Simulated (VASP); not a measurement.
Here is a VASP 6.6.1 calculation.

File INCAR:

```
SYSTEM = Rh
PREC = Accurate
ENCUT = 600
EDIFF = 1E-6
ISMEAR = -1
SIGMA = 0.1
LREAL = .False.
LASPH = .True.
NELM = 100
ALGO = Normal
ISIF = 4
LWAVE = .False.
LCHARG = .False.
GGA = PE
IBRION = 2
NSW = 50
EDIFFG = -0.005
```

The input KPOINTS:

```
Automatic mesh
0
Gamma
  18 18 10
  0 0 0
```

Contents of POSCAR:

```
Rh
1.0
    2.2730056225      0.0000000000      0.0000000000
   -1.1365028112      1.9684806120      0.0000000000
    0.0000000000      0.0000000000      3.6617623952
Rh
2
Direct
    0.3333333333      0.6666666667      0.2500000000
    0.6666666667      0.3333333333      0.7500000000
```

Potentials or basis: VASP PAW PBE potentials, release 64 (Rh_pv).

Command:

```console
$ cat potpaw_PBE.64/Rh_pv/POTCAR > POTCAR
$ mpirun -np 1 vasp_std > vasp.out
```

Task: Estimate the band gap on the k mesh.

Result: Zero (bands 15 and 16 overlap by 5.18 eV).

The path:
| step | energy change (eV) | largest force (eV/Å) | pressure (GPa) | volume (Å³) |
| --- | --- | --- | --- | --- |
| 1 | 0.0000 | 0.0000 | 531.67 | 16.38 |
| 2 | 0.0528 | 0.0000 | 531.95 | 16.38 |
| 3 | -0.0057 | 0.0000 | 531.34 | 16.38 |
| 4 | -0.0057 | 0.0000 | 531.37 | 16.38 |

Time and hardware: the PBE cell relaxation behind this (2 atoms in its input) took 4.4 min on one MPI rank of virtual AMD Turin. The host was shared, so the time is rough.
